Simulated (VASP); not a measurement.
# In2GeS2 (I4/mmm) in VASP: notebook

The runs below take In2GeS2 through single point, relaxation of cell and atoms, with PBE.

Everything below comes from runs of VASP 6.6.1. Logs are shortened: lines on timing, memory, paths and dates and some standing lists are left out, and cuts for length are marked.

## (1) The cell of the first run

The structure is tetragonal, space group I4/mmm (No. 139). Conventional cell: a = 5.240 Å, b = 5.240 Å, c = 8.732 Å, α = 90.00°, β = 90.00°, γ = 90.00°. In (site symmetry 4mm) has 4 S at 2.74 Å and 1 In at 2.79 Å and 1 Ge at 2.97 Å within 3.6 Å. Within 4.0 Å of Ge (site symmetry 4/mmm) lie 10 In at 2.97 to 3.96 Å and 8 S at 3.41 Å. Within 3.8 Å of S (site symmetry -4m2) lie 4 In at 2.74 Å and 4 Ge at 3.41 Å and 4 S at 3.71 Å.

The cell was generated, and may not be a known phase.

## (2) Single point, PBE

File INCAR:

```
SYSTEM = In2GeS2
  PREC = Accurate
  ENCUT = 520
  EDIFF = 1E-7
  ISMEAR = 0
  SIGMA = 0.1
  LREAL = .FALSE.
  LASPH = .TRUE.
  NELM = 100
  ALGO = Normal
  ISIF = 2
  LWAVE = .FALSE.
  LCHARG = .FALSE.
  GGA = PE
  NBANDS = 34
```

File KPOINTS:

```
regular mesh
0
G
  4 4 4
  0 0 0
```

File POSCAR:

```
In2GeS2
1.0
   -2.6201401395      2.6201401395      4.3661289255
    2.6201401395     -2.6201401395      4.3661289255
    2.6201401395      2.6201401395     -4.3661289255
In Ge S
2 1 2
Direct
    0.8401629789      0.8401629789      0.0000000000
    0.1598370211      0.1598370211      0.0000000000
    0.5000000000      0.5000000000      0.0000000000
    0.7500000000      0.2500000000      0.5000000000
    0.2500000000      0.7500000000      0.5000000000
```

Potentials or basis: VASP PAW PBE potentials, release 64 (In_d, Ge_d, S).

The run is started by

```
$ cat potpaw_PBE.64/In_d/POTCAR potpaw_PBE.64/Ge_d/POTCAR potpaw_PBE.64/S/POTCAR > POTCAR
$ mpirun -np 1 vasp_std > vasp.out
```

OUTCAR:

```text
SYSTEM = In2GeS2
   PREC = Accurate
   ENCUT = 520
   EDIFF = 1E-7
   ISMEAR = 0
   LREAL = .FALSE.
   LASPH = .TRUE.
   NELM = 100
   ISIF = 2
   GGA = PE

 ion  position               nearest neighbor table
   1  0.840  0.840  0.000-   4 2.74   5 2.74   4 2.74   5 2.74   2 2.79   3 2.97
   2  0.160  0.160  0.000-   4 2.74   5 2.74   4 2.74   5 2.74   1 2.79   3 2.97
   3  0.500  0.500  0.000-   1 2.97   2 2.97
   4  0.750  0.250  0.500-   2 2.74   1 2.74   1 2.74   2 2.74
   5  0.250  0.750  0.500-   2 2.74   1 2.74   1 2.74   2 2.74

  LATTYP: Found a body centered tetragonal cell.
 ALAT       =     5.2402802790
 C/A-ratio  =     1.6663722904

  Lattice vectors:

 A1 = (  -2.6201401395,   2.6201401395,   4.3661289255)
 A2 = (   2.6201401395,  -2.6201401395,   4.3661289255)
 A3 = (   2.6201401395,   2.6201401395,  -4.3661289255)

Analysis of symmetry for initial positions (statically):
=====================================================================
 Subroutine PRICEL returns:
 Original cell was already a primitive cell.

 Routine SETGRP: Setting up the symmetry group for a
 body centered tetragonal supercell.

 Subroutine GETGRP returns: Found 16 space group operations
 (whereof 16 operations were pure point group operations)
 out of a pool of 16 trial point group operations.

The static configuration has the point symmetry D_4h.

Analysis of symmetry for dynamics (positions and initial velocities):
=====================================================================
 Subroutine PRICEL returns:
 Original cell was already a primitive cell.

 Routine SETGRP: Setting up the symmetry group for a
 body centered tetragonal supercell.

 Subroutine GETGRP returns: Found 16 space group operations
 (whereof 16 operations were pure point group operations)
 out of a pool of 16 trial point group operations.

The dynamic configuration has the point symmetry D_4h.

 Subroutine INISYM returns: Found 16 space group operations
 (whereof 16 operations are pure point group operations),
 and found     1 'primitive' translations

----------------------------------------------------------------------------------------

                                     Primitive cell

  volume of cell :     119.8962

  direct lattice vectors                    reciprocal lattice vectors
    -2.620140140  2.620140140  4.366128925     0.000000000  0.190829488  0.114517919
     2.620140140 -2.620140140  4.366128925     0.190829488  0.000000000  0.114517919
     2.620140140  2.620140140 -4.366128925     0.190829488  0.190829488  0.000000000

  length of vectors
     5.726547869  5.726547869  5.726547869     0.222553920  0.222553920  0.269873649

  position of ions in fractional coordinates (direct lattice)
     0.840162979  0.840162979  0.000000000
     0.159837021  0.159837021  0.000000000
     0.500000000  0.500000000  0.000000000
     0.750000000  0.250000000  0.500000000
     0.250000000  0.750000000  0.500000000

  ion indices of the primitive-cell ions
   primitive index   ion index
                 1           1
                 2           2
                 3           3
                 4           4
                 5           5

----------------------------------------------------------------------------------------

 KPOINTS: regular mesh

Automatic generation of k-mesh.
 Grid dimensions read from file:
 generate k-points for:    4    4    4

 Generating k-lattice:

  Cartesian coordinates                     Fractional coordinates (reciprocal lattice)
     0.000000000  0.047707372  0.028629480     0.250000000  0.000000000  0.000000000
     0.047707372  0.000000000  0.028629480     0.000000000  0.250000000  0.000000000
     0.047707372  0.047707372  0.000000000     0.000000000  0.000000000  0.250000000

  Length of vectors
     0.055638480  0.055638480  0.067468412

  Shift w.r.t. Gamma in fractional coordinates (k-lattice)
     0.000000000  0.000000000  0.000000000

 Subroutine IBZKPT returns following result:
 ===========================================

 Found     13 irreducible k-points:

 Following reciprocal coordinates:
            Coordinates               Weight
  0.000000  0.000000  0.000000      1.000000
  0.250000  0.000000  0.000000      8.000000
  0.500000  0.000000  0.000000      4.000000
  0.250000  0.250000  0.000000      8.000000
  0.500000  0.250000  0.000000     16.000000
 -0.250000  0.250000  0.000000      4.000000
  0.500000  0.500000  0.000000      2.000000
  0.250000  0.250000  0.250000      2.000000
 -0.250000  0.250000  0.250000      4.000000
  0.500000  0.500000  0.250000      4.000000
 -0.250000  0.500000  0.250000      8.000000
 -0.250000 -0.250000  0.250000      2.000000
  0.500000  0.500000  0.500000      1.000000
   k-points           NKPTS =     13   k-points in BZ     NKDIM =     13   number of bands    NBANDS=     34
   number of dos      NEDOS =    301   number of ions     NIONS =      5
   total plane-waves  NPLWV = 110592
   dimension x,y,z NGX =    48 NGY =   48 NGZ =   48
   dimension x,y,z NGXF=    96 NGYF=   96 NGZF=   96
   ions per type =               2   1   2
   NGX,Y,Z   is equivalent  to a cutoff of  13.93, 13.93, 13.93 a.u.
   NGXF,Y,Z  is equivalent  to a cutoff of  27.87, 27.87, 27.87 a.u.
 SYSTEM =  In2GeS2
   PREC   = accura    normal or accurate (medium, high low for compatibility)
   ISTART =      0    job   : 0-new  1-cont  2-samecut
   ICHARG =      2    charge: 1-file 2-atom 10-const
   ISPIN  =      1    spin polarized calculation?
   LNONCOLLINEAR =      F non collinear calculations
   LSORBIT =      F    spin-orbit coupling
   LASPH  =      T    aspherical Exc in radial PAW
   ENCUT  =  520.0 eV  38.22 Ry    6.18 a.u.  10.65 10.65 10.65*2*pi/ulx,y,z
   NELM   =    100;   NELMIN=  2; NELMDL= -5     # of ELM steps
   EDIFF  = 0.1E-06   stopping-criterion for ELM
   LREAL  =      F    real-space projection
   EDIFFG = 0.1E-05   stopping-criterion for IOM
   NSW    =      0    number of steps for IOM
   IBRION =     -1    ionic relax: 0-MD 1-quasi-New 2-CG
   NFREE  =      0    steps in history (QN), initial steepest desc. (CG)
   ISIF   =      2    stress and relaxation
   ISYM   =      2    0-nonsym 1-usesym 2-fastsym
   POTIM  = 0.5000    time-step for ionic-motion
   TEBEG  =    0.0;   TEEND  =   0.0 temperature during run
   PSTRESS=    0.0 pullay stress
   NELECT =      52.0000    total number of electrons
   NUPDOWN=      -1.0000    fix difference up-down
   EMIN   =  10.00;   EMAX   =-10.00  energy-range for DOS
   EFERMI =   0.00;   METHOD = LEGACY
   ISMEAR =     0;   SIGMA  =   0.10  broadening in eV -4-tet -1-fermi 0-gaus
   EFERMI_NEDOS =   21; number of points for ismear=-14 and -15
   IALGO  =     38    algorithm
   IMIX   =      4    mixing-type and parameters
     AMIX     =   0.40;   BMIX     =  1.00
     AMIX_MAG =   1.60;   BMIX_MAG =  1.00
  volume/ion in A,a.u.               =      23.98       161.82
  Fermi-wavevector in a.u.,A,eV,Ry     =   1.239198  2.341745 20.893270  1.535612
  Thomas-Fermi vector in A             =   2.373691
   LORBIT       =      0    0 simple, 1 ext, 2 COOP (PROOUT), +10 PAW based schemes
   GGA     = PE    functional components
   LHFCALC =     F    Hartree Fock is set to
   AEXX    =    0.0000 exact exchange contribution
   IVDW    =     0    specifies the selected vdW correction
   LEPSILON=     F    determine dielectric tensor
   LRPA    =     F    only Hartree local field effects (RPA)
 non-spin polarized calculation
 Gauss-broadening in eV      SIGMA  =   0.10
  energy-cutoff  :      520.00
  volume of cell :      119.90
 maximum number of plane-waves:      3249
 NGX is ok and might be reduce to    48

 number of electron      52.0000005 magnetization

 Free energy of the ion-electron system (eV)
  ---------------------------------------------------
  ext. energy  EPLUGINS =         0.00000000
  ---------------------------------------------------
  free energy    TOTEN  =       -17.60797864 eV

  energy without entropy =      -17.60214660  energy(sigma->0) =      -17.60506262

 E-fermi :   5.8453     XC(G=0):  -9.8007

 val. band max:        5.7396917028   @ k =  -0.2500   0.5000   0.2500
 cond. band min:       5.9791033984   @ k =  -0.2500  -0.2500   0.2500
 fundamental gap:      0.2394116955
 Fermi energy:         5.8452734532

 k-point     1 :       0.0000    0.0000    0.0000
  band No.  band energies     occupation
      1     -19.7909      2.00000
      2     -19.7880      2.00000
      3     -19.7155      2.00000
      4     -19.7155      2.00000
      5     -19.7008      2.00000
      6      -9.1624      2.00000
[... 26 lines left out ...]
     33      10.7770      0.00000
     34      13.8127      0.00000

 k-point     2 :       0.2500    0.0000    0.0000
  band No.  band energies     occupation
      1     -19.7909      2.00000
      2     -19.7880      2.00000
      3     -19.7155      2.00000
      4     -19.7155      2.00000
      5     -19.7007      2.00000
      6      -9.1396      2.00000
[... 26 lines left out ...]
     33      11.9243      0.00000
     34      12.4405      0.00000

 k-point     3 :       0.5000    0.0000    0.0000
  band No.  band energies     occupation
      1     -19.7909      2.00000
      2     -19.7879      2.00000
      3     -19.7156      2.00000
      4     -19.7155      2.00000
      5     -19.7007      2.00000
      6      -9.1175      2.00000
[... 26 lines left out ...]
     33      11.7130      0.00000
     34      11.8557      0.00000

 k-point     4 :       0.2500    0.2500    0.0000
  band No.  band energies     occupation
      1     -19.7909      2.00000
      2     -19.7879      2.00000
      3     -19.7155      2.00000
      4     -19.7155      2.00000
      5     -19.7007      2.00000
      6      -9.1061      2.00000
[... 26 lines left out ...]
     33      11.1956      0.00000
     34      11.6246      0.00000

 k-point     5 :       0.5000    0.2500    0.0000
  band No.  band energies     occupation
      1     -19.7909      2.00000
      2     -19.7879      2.00000
      3     -19.7156      2.00000
      4     -19.7155      2.00000
      5     -19.7007      2.00000
      6      -9.0997      2.00000
[... 26 lines left out ...]
     33      10.7079      0.00000
     34      11.7304      0.00000

 k-point     6 :      -0.2500    0.2500    0.0000
  band No.  band energies     occupation
      1     -19.7909      2.00000
      2     -19.7879      2.00000
      3     -19.7156      2.00000
      4     -19.7155      2.00000
      5     -19.7007      2.00000
      6      -9.1284      2.00000
[... 26 lines left out ...]
     33      11.8662      0.00000
     34      12.3408      0.00000

 k-point     7 :       0.5000    0.5000    0.0000
  band No.  band energies     occupation
      1     -19.7909      2.00000
      2     -19.7878      2.00000
      3     -19.7156      2.00000
      4     -19.7155      2.00000
      5     -19.7007      2.00000
      6      -9.0843      2.00000
[... 26 lines left out ...]
     33      10.0565      0.00000
     34      10.7470      0.00000

 k-point     8 :       0.2500    0.2500    0.2500
  band No.  band energies     occupation
      1     -19.7909      2.00000
      2     -19.7878      2.00000
      3     -19.7155      2.00000
      4     -19.7155      2.00000
      5     -19.7007      2.00000
      6      -9.0795      2.00000
[... 26 lines left out ...]
     33      10.5147      0.00000
     34      12.1591      0.00000

 k-point     9 :      -0.2500    0.2500    0.2500
  band No.  band energies     occupation
      1     -19.7909      2.00000
      2     -19.7879      2.00000
      3     -19.7156      2.00000
      4     -19.7155      2.00000
      5     -19.7007      2.00000
      6      -9.1274      2.00000
[... 26 lines left out ...]
     33      10.7677      0.00000
     34      12.1133      0.00000

 k-point    10 :       0.5000    0.5000    0.2500
  band No.  band energies     occupation
      1     -19.7909      2.00000
      2     -19.7879      2.00000
      3     -19.7155      2.00000
      4     -19.7154      2.00000
      5     -19.7007      2.00000
      6      -9.0910      2.00000
[... 26 lines left out ...]
     33      11.2749      0.00000
     34      11.6686      0.00000

 k-point    11 :      -0.2500    0.5000    0.2500
  band No.  band energies     occupation
      1     -19.7909      2.00000
      2     -19.7880      2.00000
      3     -19.7155      2.00000
      4     -19.7154      2.00000
      5     -19.7008      2.00000
      6      -9.1354      2.00000
[... 26 lines left out ...]
     33      11.5871      0.00000
     34      11.6640      0.00000

 k-point    12 :      -0.2500   -0.2500    0.2500
  band No.  band energies     occupation
      1     -19.7909      2.00000
      2     -19.7880      2.00000
      3     -19.7155      2.00000
      4     -19.7155      2.00000
      5     -19.7008      2.00000
      6      -9.1703      2.00000
[... 26 lines left out ...]
     33      10.6265      0.00000
     34      12.6268      0.00000

 k-point    13 :       0.5000    0.5000    0.5000
  band No.  band energies     occupation
      1     -19.7908      2.00000
      2     -19.7881      2.00000
      3     -19.7154      2.00000
      4     -19.7154      2.00000
      5     -19.7008      2.00000
      6      -9.1923      2.00000
[... 26 lines left out ...]
     33      10.9716      0.00000
     34      11.0188      0.00000

------------------------ aborting loop because EDIFF is reached ----------------------------------------

  FORCE on cell =-STRESS in cart. coord.  units (eV):
  Direction    XX          YY          ZZ          XY          YZ          ZX
  --------------------------------------------------------------------------------------
  -------------------------------------------------------------------------------------
  Total       -0.0629787     -0.0629787     -0.0272610      0.0000000      0.0000000      0.0000000
  in kB       -0.8415862     -0.8415862     -0.3642893      0.0000000      0.0000000      0.0000000
  external PRESSURE =      -0.6824873 kB  Pullay stress =       0.0000000 kB

 VOLUME and BASIS-vectors are now :
 -----------------------------------------------------------------------------
  energy-cutoff  :      520.00
  volume of cell :      119.90
      direct lattice vectors                 reciprocal lattice vectors
    -2.620140140  2.620140140  4.366128925     0.000000000  0.190829488  0.114517919
     2.620140140 -2.620140140  4.366128925     0.190829488  0.000000000  0.114517919
     2.620140140  2.620140140 -4.366128925     0.190829488  0.190829488  0.000000000

 POSITION                                       TOTAL-FORCE (eV/Angst)
 -----------------------------------------------------------------------------------
      0.00000      0.00000      7.33652        -0.000000     -0.000000      0.018784
      0.00000      0.00000      1.39574         0.000000      0.000000     -0.018784
      0.00000      0.00000      4.36613        -0.000000     -0.000000     -0.000000
      0.00000      2.62014      2.18306        -0.000000     -0.000000     -0.000000
      2.62014      0.00000      2.18306        -0.000000     -0.000000      0.000000
 -----------------------------------------------------------------------------------
    total drift:                               -0.000000     -0.000000      0.000000

  FREE ENERGIE OF THE ION-ELECTRON SYSTEM (eV)
  ---------------------------------------------------
  free  energy   TOTEN  =       -17.6079786419 eV

  energy  without entropy=      -17.6021465977  energy(sigma->0) =      -17.60506262
```

It took 96 s on 1 thread of Intel Xeon Platinum 8259CL at 2.50GHz (Skylake/Cascade Lake), shared host; peak memory 0.33 GiB.

Results:

* Free energy: -17.6080 eV
* Pressure: -0.1 GPa
* Largest force: 0.019 eV/Å
* Band gap on the k mesh: zero (bands 26 and 27 overlap by 1.11 eV)

Forces in eV/Å, atoms in the order of the input:
```
In   0.000  0.000  0.019
In   0.000  0.000 -0.019
Ge   0.000  0.000  0.000
S    0.000  0.000  0.000
S    0.000  0.000  0.000
```

Levels at points of the mesh, in eV from the Fermi level:
```
           k point  band 24  band 25  band 26  band 27  band 28  band 29
(0.00, 0.00, 0.00)    -2.91    -2.91    -2.67    -0.63    -0.63     0.86
(0.50, 0.00, 0.00)    -2.53    -1.22     0.14     0.43     0.81     1.14
(0.50, 0.50, 0.00)    -1.68    -1.59    -0.80     0.36     1.47     2.50
(0.50, 0.50, 0.50)    -2.63    -1.82    -0.88     1.05     1.05     2.10
```

Caveat: spin-orbit coupling is left out, which moves the levels of the heavy elements.

## (3) Single point, PBE

This run uses another cell than the first one, of 28.72 Å³/atom.

File INCAR:

```
SYSTEM = In2GeS2
ALGO = Normal
EDIFF = 1E-7
ENCUT = 520
GGA = PE
ISIF = 2
ISMEAR = 0
LASPH = .True.
LCHARG = .False.
LREAL = .False.
LWAVE = .False.
NBANDS = 34
NELM = 60
PREC = Accurate
SIGMA = 0.1
```

File KPOINTS:

```
k-points
0
Gamma
  4 4 4
  0 0 0
```

File POSCAR:

```
In2GeS2
1.0
   -2.7300153500      2.7300153500      4.8172670800
    2.7300153500     -2.7300153500      4.8172670800
    2.7300153500      2.7300153500     -4.8172670800
In Ge S
2 1 2
Direct
    0.7997564100      0.7997564100      0.0000000000
    0.2002435900      0.2002435900      0.0000000000
    0.5000000000      0.5000000000      0.0000000000
    0.7500000000      0.2500000000      0.5000000000
    0.2500000000      0.7500000000      0.5000000000
```

Potentials or basis: VASP PAW PBE potentials, release 64 (In_d, Ge_d, S).

The run is started by

```
$ cat potpaw_PBE.64/In_d/POTCAR potpaw_PBE.64/Ge_d/POTCAR potpaw_PBE.64/S/POTCAR > POTCAR
$ mpirun -np 1 vasp_std > vasp.out
```

Wall time 97 s (1 thread of Intel Xeon Platinum 8259CL at 2.50GHz (Skylake/Cascade Lake), shared host); peak memory 0.35 GiB.

Results (log left out):

| Property | Result |
| --- | --- |
| Free energy | -16.8203 eV |
| Pressure | -2.6 GPa |
| Largest force | 0.307 eV/Å |
| Band gap on the k mesh | zero (bands 26 and 27 overlap by 0.54 eV) |

Forces on the atoms (eV/Å):
```
In   0.000  0.000  0.307
In   0.000  0.000 -0.307
Ge   0.000  0.000  0.000
S    0.000  0.000  0.000
S    0.000  0.000  0.000
```

Stress tensor (GPa, compression positive):
```
-1.70  0.00  0.00
 0.00 -1.70  0.00
 0.00  0.00 -4.29
```

Levels at points of the mesh, in eV from the Fermi level:
| k point | band 23 | band 24 | band 25 | band 26 | band 27 | band 28 | band 29 | band 30 |
| --- | --- | --- | --- | --- | --- | --- | --- | --- |
| (0.00, 0.00, 0.00) | -2.59 | -2.59 | -2.52 | -2.03 | 0.03 | 0.03 | 1.29 | 2.03 |
| (0.50, 0.00, 0.00) | -3.13 | -2.10 | -0.16 | 0.01 | 0.54 | 0.61 | 0.84 | 3.39 |
| (0.50, 0.50, 0.00) | -1.49 | -1.45 | -0.43 | -0.23 | -0.09 | 1.19 | 1.94 | 2.76 |
| (0.50, 0.50, 0.50) | -2.47 | -2.47 | -1.57 | -1.10 | 0.85 | 0.85 | 1.17 | 2.91 |

Caveat: spin-orbit coupling is left out, which moves the levels of the heavy elements.

(Part 1 of 2 ends here.)

The gap in the log of VASP goes by the Fermi energy; the results here count the filled bands.